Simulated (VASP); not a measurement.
# Si (Fd-3m) in VASP: single point with r2SCAN

Aim: the single point of Si with r2SCAN.

Program: VASP 6.6.1. These are calculated values, not measurements. Logs are shortened: lines on timing, memory, paths and dates and some standing lists are left out, and cuts for length are marked.

## (1) The cell of the first run

It takes space group Fd-3m (No. 227, cubic). The conventional cell has a = 5.444 Å, b = 5.444 Å, c = 5.444 Å, α = 90.00°, β = 90.00°, γ = 90.00°. Within 3.1 Å of Si (site symmetry -43m) lie 4 Si at 2.36 Å.

## (2) Single point, r2SCAN

Contents of POSCAR:

```
Si
1.0
    0.0000000000      2.7220959757      2.7220959757
    2.7220959757      0.0000000000      2.7220959757
    2.7220959757      2.7220959757      0.0000000000
Si
2
Direct
    0.7500000000      0.7500000000      0.7500000000
    0.5000000000      0.5000000000      0.5000000000
```

Contents of INCAR.step1:

```
SYSTEM = Si
PREC = Accurate
ENCUT = 550
ISMEAR = 0
SIGMA = 0.02
LREAL = .False.
LASPH = .True.
NELM = 120
NBANDS = 11
GGA = PE
ALGO = Normal
EDIFF = 1E-5
LWAVE = .True.
LCHARG = .False.
GGA_COMPAT = .False.
```

Contents of INCAR.step2:

```
SYSTEM = Si
PREC = Accurate
ENCUT = 550
EDIFF = 1E-6
ISMEAR = 0
SIGMA = 0.02
LREAL = .False.
LASPH = .True.
NELM = 120
ALGO = Normal
ISIF = 2
LWAVE = .False.
LCHARG = .False.
METAGGA = R2SCAN
LMIXTAU = .True.
NBANDS = 11
ISTART = 1
GGA_COMPAT = .False.
```

Contents of KPOINTS:

```
Automatic mesh
0
Gamma
  10 10 10
  0 0 0
```

Potentials or basis: VASP PAW PBE potentials, release 64 (Si).

Started as:

```console
> cat potpaw_PBE.64/Si/POTCAR > POTCAR
> cp INCAR.step1 INCAR
> mpirun -np 1 vasp_std > vasp.out
> cp INCAR.step2 INCAR
> mpirun -np 1 vasp_std > vasp.out
```

OUTCAR:

```text
SYSTEM = Si
   PREC = Accurate
   ENCUT = 550
   EDIFF = 1E-6
   ISMEAR = 0
   LREAL = .False.
   LASPH = .True.
   NELM = 120
   ISIF = 2
   METAGGA = R2SCAN
   ISTART = 1

 ion  position               nearest neighbor table
   1  0.750  0.750  0.750-   2 2.36   2 2.36   2 2.36   2 2.36
   2  0.500  0.500  0.500-   1 2.36   1 2.36   1 2.36   1 2.36

  LATTYP: Found a face centered cubic cell.
 ALAT       =     5.4441919514

  Lattice vectors:

 A1 = (   0.0000000000,   2.7220959757,   2.7220959757)
 A2 = (   2.7220959757,   0.0000000000,   2.7220959757)
 A3 = (   2.7220959757,   2.7220959757,   0.0000000000)

Analysis of symmetry for initial positions (statically):
=====================================================================
 Subroutine PRICEL returns:
 Original cell was already a primitive cell.

 Routine SETGRP: Setting up the symmetry group for a
 face centered cubic supercell.

 Subroutine GETGRP returns: Found 48 space group operations
 (whereof 24 operations were pure point group operations)
 out of a pool of 48 trial point group operations.

The static configuration has the point symmetry T_d .
 The point group associated with its full space group is O_h .

Analysis of symmetry for dynamics (positions and initial velocities):
=====================================================================
 Subroutine PRICEL returns:
 Original cell was already a primitive cell.

 Routine SETGRP: Setting up the symmetry group for a
 face centered cubic supercell.

 Subroutine GETGRP returns: Found 48 space group operations
 (whereof 24 operations were pure point group operations)
 out of a pool of 48 trial point group operations.

The dynamic configuration has the point symmetry T_d .
 The point group associated with its full space group is O_h .

 Subroutine INISYM returns: Found 48 space group operations
 (whereof 24 operations are pure point group operations),
 and found     1 'primitive' translations

----------------------------------------------------------------------------------------

                                     Primitive cell

  volume of cell :      40.3404

  direct lattice vectors                    reciprocal lattice vectors
     0.000000000  2.722095976  2.722095976    -0.183681988  0.183681988  0.183681988
     2.722095976  0.000000000  2.722095976     0.183681988 -0.183681988  0.183681988
     2.722095976  2.722095976  0.000000000     0.183681988  0.183681988 -0.183681988

  length of vectors
     3.849625047  3.849625047  3.849625047     0.318146535  0.318146535  0.318146535

  position of ions in fractional coordinates (direct lattice)
     0.750000000  0.750000000  0.750000000
     0.500000000  0.500000000  0.500000000

  ion indices of the primitive-cell ions
   primitive index   ion index
                 1           1
                 2           2

----------------------------------------------------------------------------------------

 KPOINTS: Automatic mesh

Automatic generation of k-mesh.
 Grid dimensions read from file:
 generate k-points for:   10   10   10

 Generating k-lattice:

  Cartesian coordinates                     Fractional coordinates (reciprocal lattice)
    -0.018368199  0.018368199  0.018368199     0.100000000  0.000000000  0.000000000
     0.018368199 -0.018368199  0.018368199     0.000000000  0.100000000  0.000000000
     0.018368199  0.018368199 -0.018368199     0.000000000  0.000000000  0.100000000

  Length of vectors
     0.031814654  0.031814654  0.031814654

  Shift w.r.t. Gamma in fractional coordinates (k-lattice)
     0.000000000  0.000000000  0.000000000

 Subroutine IBZKPT returns following result:
 ===========================================

 Found     47 irreducible k-points:

 Following reciprocal coordinates:
            Coordinates               Weight
  0.000000  0.000000  0.000000      1.000000
  0.100000  0.000000  0.000000      8.000000
  0.200000  0.000000  0.000000      8.000000
  0.300000  0.000000  0.000000      8.000000
  0.400000  0.000000  0.000000      8.000000
  0.500000  0.000000  0.000000      4.000000
[... 16 lines left out ...]
  0.300000  0.300000  0.000000      6.000000
  0.400000  0.300000  0.000000     24.000000
 [... further k-points ...]
   k-points           NKPTS =     47   k-points in BZ     NKDIM =     47   number of bands    NBANDS=     11
   number of dos      NEDOS =    301   number of ions     NIONS =      2
   total plane-waves  NPLWV =  27000
   dimension x,y,z NGX =    30 NGY =   30 NGZ =   30
   dimension x,y,z NGXF=    60 NGYF=   60 NGZF=   60
   ions per type =               2
   NGX,Y,Z   is equivalent  to a cutoff of  12.96, 12.96, 12.96 a.u.
   NGXF,Y,Z  is equivalent  to a cutoff of  25.91, 25.91, 25.91 a.u.
 SYSTEM =  Si
   PREC   = accura    normal or accurate (medium, high low for compatibility)
   ISTART =      1    job   : 0-new  1-cont  2-samecut
   ICHARG =      0    charge: 1-file 2-atom 10-const
   ISPIN  =      1    spin polarized calculation?
   LNONCOLLINEAR =      F non collinear calculations
   LSORBIT =      F    spin-orbit coupling
   LASPH  =      T    aspherical Exc in radial PAW
   ENCUT  =  550.0 eV  40.42 Ry    6.36 a.u.   7.36  7.36  7.36*2*pi/ulx,y,z
   NELM   =    120;   NELMIN=  2; NELMDL=  0     # of ELM steps
   EDIFF  = 0.1E-05   stopping-criterion for ELM
   LREAL  =      F    real-space projection
   EDIFFG = 0.1E-04   stopping-criterion for IOM
   NSW    =      0    number of steps for IOM
   IBRION =     -1    ionic relax: 0-MD 1-quasi-New 2-CG
   NFREE  =      0    steps in history (QN), initial steepest desc. (CG)
   ISIF   =      2    stress and relaxation
   ISYM   =      2    0-nonsym 1-usesym 2-fastsym
   POTIM  = 0.5000    time-step for ionic-motion
   TEBEG  =    0.0;   TEEND  =   0.0 temperature during run
   PSTRESS=    0.0 pullay stress
   NELECT =       8.0000    total number of electrons
   NUPDOWN=      -1.0000    fix difference up-down
   EMIN   =  10.00;   EMAX   =-10.00  energy-range for DOS
   EFERMI =   0.00;   METHOD = LEGACY
   ISMEAR =     0;   SIGMA  =   0.02  broadening in eV -4-tet -1-fermi 0-gaus
   EFERMI_NEDOS =   21; number of points for ismear=-14 and -15
   IALGO  =     38    algorithm
   IMIX   =      4    mixing-type and parameters
     AMIX     =   0.40;   BMIX     =  1.00
     AMIX_MAG =   1.60;   BMIX_MAG =  1.00
  volume/ion in A,a.u.               =      20.17       136.12
  Fermi-wavevector in a.u.,A,eV,Ry     =   0.954681  1.804085 12.400552  0.911415
  Thomas-Fermi vector in A             =   2.083449
   LORBIT       =      0    0 simple, 1 ext, 2 COOP (PROOUT), +10 PAW based schemes
   METAGGA = R2SCAN    functional components
   LHFCALC =     F    Hartree Fock is set to
   AEXX    =    0.0000 exact exchange contribution
   IVDW    =     0    specifies the selected vdW correction
   LEPSILON=     F    determine dielectric tensor
   LRPA    =     F    only Hartree local field effects (RPA)
 non-spin polarized calculation
 Gauss-broadening in eV      SIGMA  =   0.02
  energy-cutoff  :      550.00
  volume of cell :       40.34
 maximum number of plane-waves:      1243
 NGX is ok and might be reduce to    30

 number of electron       8.0000001 magnetization

 Free energy of the ion-electron system (eV)
  ---------------------------------------------------
  ext. energy  EPLUGINS =         0.00000000
  ---------------------------------------------------
  free energy    TOTEN  =       -17.54965351 eV

  energy without entropy =      -17.54965351  energy(sigma->0) =      -17.54965351

 E-fermi :   5.7974     XC(G=0):  -9.8253

 val. band max:        5.6623348163   @ k =   0.0000   0.0000   0.0000
 cond. band min:       6.4553103002   @ k =   0.4000   0.4000   0.0000
 fundamental gap:      0.7929754839
 Fermi energy:         5.7974482891

 k-point     1 :       0.0000    0.0000    0.0000
  band No.  band energies     occupation
      1      -6.8110      2.00000
      2       5.6623      2.00000
      3       5.6623      2.00000
      4       5.6623      2.00000
      5       8.4174      0.00000
      6       8.4174      0.00000
      7       8.4174      0.00000
      8       9.5597      0.00000
      9      13.7854      0.00000
     10      13.7854      0.00000
     11      14.3314      0.00000

 k-point     2 :       0.1000    0.0000    0.0000
  band No.  band energies     occupation
      1      -6.6740      2.00000
      2       4.4975      2.00000
      3       5.4545      2.00000
      4       5.4545      2.00000
      5       8.4992      0.00000
      6       8.7245      0.00000
      7       8.7245      0.00000
      8      10.4468      0.00000
      9      13.4344      0.00000
     10      13.4344      0.00000
     11      14.8695      0.00000

 k-point     3 :       0.2000    0.0000    0.0000
  band No.  band energies     occupation
      1      -6.2698      2.00000
      2       2.5641      2.00000
      3       5.0532      2.00000
      4       5.0532      2.00000
      5       8.1898      0.00000
      6       9.2622      0.00000
      7       9.2622      0.00000
      8      12.2566      0.00000
      9      13.1278      0.00000
     10      13.1278      0.00000
     11      15.5100      0.00000
[... 267 lines left out ...]
 k-point    23 :       0.3000    0.3000    0.0000
  band No.  band energies     occupation
      1      -5.1897      2.00000
      2       1.1021      2.00000
      3       3.3258      2.00000
      4       3.3258      2.00000
      5       6.7335      0.00000
      6       8.3694      0.00000
      7      12.7476      0.00000
      8      12.7476      0.00000
      9      15.4876      0.00000
     10      15.6241      0.00000
     11      18.9368      0.00000

 k-point    24 :       0.4000    0.3000    0.0000
  band No.  band energies     occupation
      1      -4.5483      2.00000
      2       0.0439      2.00000
      3       2.6903      2.00000
      4       3.1098      2.00000
      5       6.9306      0.00000
      6       8.1858      0.00000
      7      13.0974      0.00000
      8      13.1880      0.00000
      9      16.7068      0.00000
     10      17.1977      0.00000
     11      18.5888      0.00000

 [... further k-points ...]

------------------------ aborting loop because EDIFF is reached ----------------------------------------

  FORCE on cell =-STRESS in cart. coord.  units (eV):
  Direction    XX          YY          ZZ          XY          YZ          ZX
  --------------------------------------------------------------------------------------
  -------------------------------------------------------------------------------------
  Total       -0.0592075     -0.0592075     -0.0592075      0.0000000     -0.0000000     -0.0000000
  in kB       -2.3515115     -2.3515115     -2.3515115      0.0000000     -0.0000000     -0.0000000
  external PRESSURE =      -2.3515115 kB  Pullay stress =       0.0000000 kB

 VOLUME and BASIS-vectors are now :
 -----------------------------------------------------------------------------
  energy-cutoff  :      550.00
  volume of cell :       40.34
      direct lattice vectors                 reciprocal lattice vectors
     0.000000000  2.722095976  2.722095976    -0.183681988  0.183681988  0.183681988
     2.722095976  0.000000000  2.722095976     0.183681988 -0.183681988  0.183681988
     2.722095976  2.722095976  0.000000000     0.183681988  0.183681988 -0.183681988

 POSITION                                       TOTAL-FORCE (eV/Angst)
 -----------------------------------------------------------------------------------
      4.08314      4.08314      4.08314         0.000000      0.000000      0.000000
      2.72210      2.72210      2.72210        -0.000000     -0.000000     -0.000000
 -----------------------------------------------------------------------------------
    total drift:                                0.000000     -0.000000     -0.000000

  FREE ENERGIE OF THE ION-ELECTRON SYSTEM (eV)
  ---------------------------------------------------
  free  energy   TOTEN  =       -17.5496535052 eV

  energy  without entropy=      -17.5496535052  energy(sigma->0) =      -17.54965351
```

It took 44 s on 1 thread of Intel Xeon 8481C, shared host; peak memory 0.17 GiB.

What came out:

- Free energy: -17.5497 eV
- Pressure: -0.2 GPa
- Band gap on the k mesh: 0.79 eV (least direct gap 2.76 eV)

Levels at points of the mesh, in eV from the valence-band top:
| k point | band 1 | band 2 | band 3 | band 4 | band 5 | band 6 | band 7 | band 8 |
| --- | --- | --- | --- | --- | --- | --- | --- | --- |
| (0.00, 0.00, 0.00) | -12.47 | 0.00 | 0.00 | 0.00 | 2.76 | 2.76 | 2.76 | 3.90 |
| (0.50, 0.00, 0.00) | -10.04 | -7.23 | -1.27 | -1.27 | 1.86 | 3.59 | 3.59 | 8.33 |
| (0.50, 0.50, 0.00) | -8.13 | -8.13 | -2.99 | -2.99 | 0.93 | 0.93 | 10.81 | 10.81 |

Caveat: the PAW data sets were made with another functional, which shifts forces and pressure a little.
